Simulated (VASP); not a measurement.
# CSO in VASP: single point with r2SCAN+D3(BJ)

Aim: the single point of CSO with r2SCAN+D3(BJ).

Program: VASP 6.6.1. These are calculated values, not measurements. Logs are shortened: lines on timing, memory, paths and dates and some standing lists are left out, and cuts for length are marked.

## 1. The cell of the first run

The cell holds a disordered packing, 18 atoms: a = 8.651 Å, b = 8.651 Å, c = 8.651 Å, α = 90.00°, β = 90.00°, γ = 90.00°.

## 2. Single point, r2SCAN+D3(BJ)

Contents of POSCAR:

```
CSO
1.0
    8.6508260000      0.0000000000      0.0000000000
    0.0000000000      8.6508260000      0.0000000000
    0.0000000000      0.0000000000      8.6508260000
O C S
6 6 6
Direct
    0.4203837432      0.1736616402      0.3308479098
    0.5109313893      0.5333371792      0.3511865685
    0.5115625628      0.8532126824      0.5261191008
    1.0171822951      0.8707477305      0.0823987685
    0.5053326589      0.4073761101      0.9960630594
    0.2794166805      0.4246544277      0.6174778857
    0.3032103380      0.2229245169      0.2887107766
    0.5903770971      0.4917023868      0.4507350484
    0.3781771703      0.8518908431      0.5136072434
    0.9180952912      0.8863950456      0.1714280241
    0.4900716220      0.5393039774      0.9784074906
    0.1848665109      0.4633567906      0.7041870597
    0.1455084100      0.2884688899      0.2321319751
    0.6974578684      0.4360621281      0.5842407182
    0.1987022003      0.8502118293      0.4980394835
    0.7845469517      0.9063900195      0.2909285913
    0.4696578949      0.7163644697      0.9536943413
    0.0582676154      0.5162251328      0.8205257550
```

Contents of INCAR.step1:

```
SYSTEM = CSO
ALGO = Normal ; EDIFF = 1E-4
ENCUT = 520 ; GGA = PE
ISMEAR = -1 ; LASPH = .TRUE.
LCHARG = .FALSE. ; LREAL = Auto
LWAVE = .TRUE. ; NBANDS = 63
NELM = 80 ; PREC = Accurate
SIGMA = 0.05
```

Contents of INCAR.step2:

```
SYSTEM = CSO
ALGO = Normal ; EDIFF = 1E-6
ENCUT = 520 ; ISIF = 2
ISMEAR = -1 ; ISTART = 1
IVDW = 12 ; LASPH = .TRUE.
LCHARG = .FALSE. ; LMIXTAU = .TRUE.
LREAL = Auto ; LWAVE = .FALSE.
METAGGA = R2SCAN ; NBANDS = 63
NELM = 80 ; PREC = Accurate
SIGMA = 0.05 ; VDW_A1 = 0.49484001
VDW_A2 = 5.73083694 ; VDW_S6 = 1.0
VDW_S8 = 0.78981345
```

Contents of KPOINTS:

```
k-points
0
G
  1 1 1
  0 0 0
```

Potentials or basis: VASP PAW PBE potentials, release 64 (O, C, S).

Command:

```
cat potpaw_PBE.64/O/POTCAR potpaw_PBE.64/C/POTCAR potpaw_PBE.64/S/POTCAR > POTCAR
cp INCAR.step1 INCAR
mpirun -np 1 vasp_gam > vasp.out
cp INCAR.step2 INCAR
mpirun -np 1 vasp_gam > vasp.out
```

OUTCAR:

```text
SYSTEM = CSO
   EDIFF = 1E-6
   ENCUT = 520
   ISIF = 2
   ISMEAR = -1
   ISTART = 1
   IVDW = 12
   LASPH = .TRUE.
   LREAL = Auto
   METAGGA = R2SCAN
   NELM = 80
   PREC = Accurate
 IVDW          = 12

 ion  position               nearest neighbor table
   1  0.420  0.174  0.331-   7 1.16
   2  0.511  0.533  0.351-   8 1.16
   3  0.512  0.853  0.526-   9 1.16
   4  0.017  0.871  0.082-  10 1.16
   5  0.505  0.407  0.996-  11 1.16
   6  0.279  0.425  0.617-  12 1.16
   7  0.303  0.223  0.289-   1 1.16  13 1.56
   8  0.590  0.492  0.451-   2 1.16  14 1.56
   9  0.378  0.852  0.514-   3 1.16  15 1.56
  10  0.918  0.886  0.171-   4 1.16  16 1.56
  11  0.490  0.539  0.978-   5 1.16  17 1.56
  12  0.185  0.463  0.704-   6 1.16  18 1.56
  13  0.146  0.288  0.232-   7 1.56
  14  0.697  0.436  0.584-   8 1.56
  15  0.199  0.850  0.498-   9 1.56
  16  0.785  0.906  0.291-  10 1.56
  17  0.470  0.716  0.954-  11 1.56
  18  0.058  0.516  0.821-  12 1.56

  LATTYP: Found a simple cubic cell.
 ALAT       =     8.6508260000

  Lattice vectors:

 A1 = (   8.6508260000,   0.0000000000,   0.0000000000)
 A2 = (   0.0000000000,   8.6508260000,   0.0000000000)
 A3 = (   0.0000000000,   0.0000000000,   8.6508260000)

Analysis of symmetry for initial positions (statically):
=====================================================================
 Subroutine PRICEL returns:
 Original cell was already a primitive cell.

 Routine SETGRP: Setting up the symmetry group for a
 simple cubic supercell.

 Subroutine GETGRP returns: Found  1 space group operations
 (whereof  1 operations were pure point group operations)
 out of a pool of 48 trial point group operations.

The static configuration has the point symmetry C_1 .

Analysis of symmetry for dynamics (positions and initial velocities):
=====================================================================
 Subroutine PRICEL returns:
 Original cell was already a primitive cell.

 Routine SETGRP: Setting up the symmetry group for a
 simple cubic supercell.

 Subroutine GETGRP returns: Found  1 space group operations
 (whereof  1 operations were pure point group operations)
 out of a pool of 48 trial point group operations.

The dynamic configuration has the point symmetry C_1 .

 Subroutine INISYM returns: Found  1 space group operations
 (whereof  1 operations are pure point group operations),
 and found     1 'primitive' translations

----------------------------------------------------------------------------------------

                                     Primitive cell

  volume of cell :     647.4001

  direct lattice vectors                    reciprocal lattice vectors
     8.650826000  0.000000000  0.000000000     0.115595898  0.000000000  0.000000000
     0.000000000  8.650826000  0.000000000     0.000000000  0.115595898  0.000000000
     0.000000000  0.000000000  8.650826000     0.000000000  0.000000000  0.115595898

  length of vectors
     8.650826000  8.650826000  8.650826000     0.115595898  0.115595898  0.115595898

  position of ions in fractional coordinates (direct lattice)
     0.420383743  0.173661640  0.330847910
     0.510931389  0.533337179  0.351186568
     0.511562563  0.853212682  0.526119101
     0.017182295  0.870747730  0.082398768
     0.505332659  0.407376110  0.996063059
     0.279416680  0.424654428  0.617477886
[... 10 lines left out ...]
     0.469657895  0.716364470  0.953694341
     0.058267615  0.516225133  0.820525755

  ion indices of the primitive-cell ions
   primitive index   ion index
                 1           1
                 2           2
                 3           3
                 4           4
                 5           5
                 6           6
[... 10 lines left out ...]
                17          17
                18          18

----------------------------------------------------------------------------------------

 KPOINTS: k-points

Automatic generation of k-mesh.
 Grid dimensions read from file:
 generate k-points for:    1    1    1

 Generating k-lattice:

  Cartesian coordinates                     Fractional coordinates (reciprocal lattice)
     0.115595898  0.000000000  0.000000000     1.000000000  0.000000000  0.000000000
     0.000000000  0.115595898  0.000000000     0.000000000  1.000000000  0.000000000
     0.000000000  0.000000000  0.115595898     0.000000000  0.000000000  1.000000000

  Length of vectors
     0.115595898  0.115595898  0.115595898

  Shift w.r.t. Gamma in fractional coordinates (k-lattice)
     0.000000000  0.000000000  0.000000000

 Subroutine IBZKPT returns following result:
 ===========================================

 Found      1 irreducible k-points:

 Following reciprocal coordinates:
            Coordinates               Weight
  0.000000  0.000000  0.000000      1.000000
   k-points           NKPTS =      1   k-points in BZ     NKDIM =      1   number of bands    NBANDS=     63
   number of dos      NEDOS =    301   number of ions     NIONS =     18
   total plane-waves  NPLWV = 262144
   dimension x,y,z NGX =    64 NGY =   64 NGZ =   64
   dimension x,y,z NGXF=   128 NGYF=  128 NGZF=  128
   ions per type =               6   6   6
   NGX,Y,Z   is equivalent  to a cutoff of  12.30, 12.30, 12.30 a.u.
   NGXF,Y,Z  is equivalent  to a cutoff of  24.60, 24.60, 24.60 a.u.
 SYSTEM =  CSO
   PREC   = accura    normal or accurate (medium, high low for compatibility)
   ISTART =      1    job   : 0-new  1-cont  2-samecut
   ICHARG =      0    charge: 1-file 2-atom 10-const
   ISPIN  =      1    spin polarized calculation?
   LNONCOLLINEAR =      F non collinear calculations
   LSORBIT =      F    spin-orbit coupling
   LASPH  =      T    aspherical Exc in radial PAW
   ENCUT  =  520.0 eV  38.22 Ry    6.18 a.u.  16.08 16.08 16.08*2*pi/ulx,y,z
   NELM   =     80;   NELMIN=  2; NELMDL=  0     # of ELM steps
   EDIFF  = 0.1E-05   stopping-criterion for ELM
   LREAL  =      T    real-space projection
   EDIFFG = 0.1E-04   stopping-criterion for IOM
   NSW    =      0    number of steps for IOM
   IBRION =     -1    ionic relax: 0-MD 1-quasi-New 2-CG
   NFREE  =      0    steps in history (QN), initial steepest desc. (CG)
   ISIF   =      2    stress and relaxation
   ISYM   =      2    0-nonsym 1-usesym 2-fastsym
   POTIM  = 0.5000    time-step for ionic-motion
   TEBEG  =    0.0;   TEEND  =   0.0 temperature during run
   PSTRESS=    0.0 pullay stress
   NELECT =      96.0000    total number of electrons
   NUPDOWN=      -1.0000    fix difference up-down
   EMIN   =  10.00;   EMAX   =-10.00  energy-range for DOS
   EFERMI =   0.00;   METHOD = LEGACY
   ISMEAR =    -1;   SIGMA  =   0.05  broadening in eV -4-tet -1-fermi 0-gaus
   EFERMI_NEDOS =   21; number of points for ismear=-14 and -15
   IALGO  =     38    algorithm
   IMIX   =      4    mixing-type and parameters
     AMIX     =   0.40;   BMIX     =  1.00
     AMIX_MAG =   1.60;   BMIX_MAG =  1.00
  volume/ion in A,a.u.               =      35.97       242.72
  Fermi-wavevector in a.u.,A,eV,Ry     =   0.866512  1.637469 10.215828  0.750842
  Thomas-Fermi vector in A             =   1.984911
   LORBIT       =      0    0 simple, 1 ext, 2 COOP (PROOUT), +10 PAW based schemes
   METAGGA = R2SCAN    functional components
   LHFCALC =     F    Hartree Fock is set to
   AEXX    =    0.0000 exact exchange contribution
   IVDW    =    12    specifies the selected vdW correction
   LEPSILON=     F    determine dielectric tensor
   LRPA    =     F    only Hartree local field effects (RPA)
 non-spin polarized calculation
  energy-cutoff  :      520.00
  volume of cell :      647.40
 maximum number of plane-waves:      8683
   NGX = 33   NGY = 33   NGZ = 33

 number of electron      96.0000008 magnetization

 Free energy of the ion-electron system (eV)
  ---------------------------------------------------
  ext. energy  EPLUGINS =         0.00000000
  ---------------------------------------------------
  free energy    TOTEN  =      -152.44771739 eV

  energy without entropy =     -152.44771739  energy(sigma->0) =     -152.44771739

 E-fermi :  -3.0252     XC(G=0):  -5.2974

 val. band max:       -4.2991740451   @ k =   0.0000   0.0000   0.0000
 cond. band min:       1.2179654480   @ k =   0.0000   0.0000   0.0000
 fundamental gap:      5.5171394931
 Fermi energy:        -3.0252029193

 k-point     1 :       0.0000    0.0000    0.0000
  band No.  band energies     occupation
      1     -27.1202      2.00000
      2     -27.0729      2.00000
      3     -26.9926      2.00000
      4     -26.9686      2.00000
      5     -26.9501      2.00000
      6     -26.9438      2.00000
[... 52 lines left out ...]
     59       1.6866      0.00000
     60       1.8149      0.00000
 [bands above 60 left out]

------------------------ aborting loop because EDIFF is reached ----------------------------------------

 Edisp (eV)   -0.56722

 E8    (eV) :    -0.1312

  FORCE on cell =-STRESS in cart. coord.  units (eV):
  Direction    XX          YY          ZZ          XY          YZ          ZX
  --------------------------------------------------------------------------------------
  -------------------------------------------------------------------------------------
  Total       0.64295    -0.42453    -0.33661    -0.52852    -0.13998     0.09643
  in kB       1.59117    -1.05061    -0.83305    -1.30797    -0.34641     0.23865
  external pressure =       -0.10 kB  Pullay stress =        0.00 kB

 VOLUME and BASIS-vectors are now :
 -----------------------------------------------------------------------------
  energy-cutoff  :      520.00
  volume of cell :      647.40
      direct lattice vectors                 reciprocal lattice vectors
     8.650826000  0.000000000  0.000000000     0.115595898  0.000000000  0.000000000
     0.000000000  8.650826000  0.000000000     0.000000000  0.115595898  0.000000000
     0.000000000  0.000000000  8.650826000     0.000000000  0.000000000  0.115595898

 POSITION                                       TOTAL-FORCE (eV/Angst)
 -----------------------------------------------------------------------------------
      3.63667      1.50232      2.86211         0.763720     -0.317268      0.277916
      4.41998      4.61381      3.03805        -0.504126      0.271437     -0.615806
      4.42544      7.38099      4.55136         0.755182      0.001909      0.108534
      0.14864      7.53269      0.71282         0.530987     -0.085229     -0.476276
      4.37154      3.52414      8.61677         0.092249     -0.820687      0.116764
      2.41719      3.67361      5.34169         0.582302     -0.241229     -0.521005
[... 10 lines left out ...]
      4.06293      6.19714      8.25024         0.029891     -0.233236      0.030429
      0.50406      4.46577      7.09823         0.189008     -0.069179     -0.162116
 -----------------------------------------------------------------------------------
    total drift:                               -0.025273     -0.022585     -0.009499

  FREE ENERGIE OF THE ION-ELECTRON SYSTEM (eV)
  ---------------------------------------------------
  free  energy   TOTEN  =      -153.0149374081 eV

  energy  without entropy=     -153.0149374081  energy(sigma->0) =     -153.01493741
```

It took 3.5 min on 1 thread of Intel Xeon Platinum 8375C at 2.90GHz (Ice Lake), shared host; peak memory 0.63 GiB.

Results:

| Quantity | Value |
| --- | --- |
| Free energy | -153.0149 eV |
| Pressure | 0.0 GPa |
| Largest force | 1.092 eV/Å |
| Dispersion energy per atom | -0.032 eV |

Forces on the atoms (eV/Å):
```
O    0.764 -0.317  0.278
O   -0.504  0.271 -0.616
O    0.755  0.002  0.109
O    0.531 -0.085 -0.476
O    0.092 -0.821  0.117
O    0.582 -0.241 -0.521
C   -0.954  0.402 -0.350
C    0.641 -0.349  0.800
C   -1.076 -0.003 -0.107
C   -0.767  0.113  0.683
C   -0.126  1.055 -0.143
C   -0.766  0.308  0.693
S    0.196 -0.084  0.075
S   -0.154  0.095 -0.204
S    0.291 -0.005  0.027
S    0.276 -0.039 -0.233
S    0.030 -0.233  0.030
S    0.189 -0.069 -0.162
```

Stress tensor (GPa, compression positive):
```
 0.16 -0.13  0.02
-0.13 -0.11 -0.03
 0.02 -0.03 -0.08
```

Levels at points of the mesh, in eV from the Fermi level:
```
           k point  band 45  band 46  band 47  band 48  band 49  band 50  band 51  band 52
(0.00, 0.00, 0.00)    -1.38    -1.36    -1.35    -1.27     4.24     4.32     4.33     4.36
```

Caveat: the k points lie up to 0.73 Å⁻¹ apart; the PAW data sets were made with another functional, which shifts forces and pressure a little.
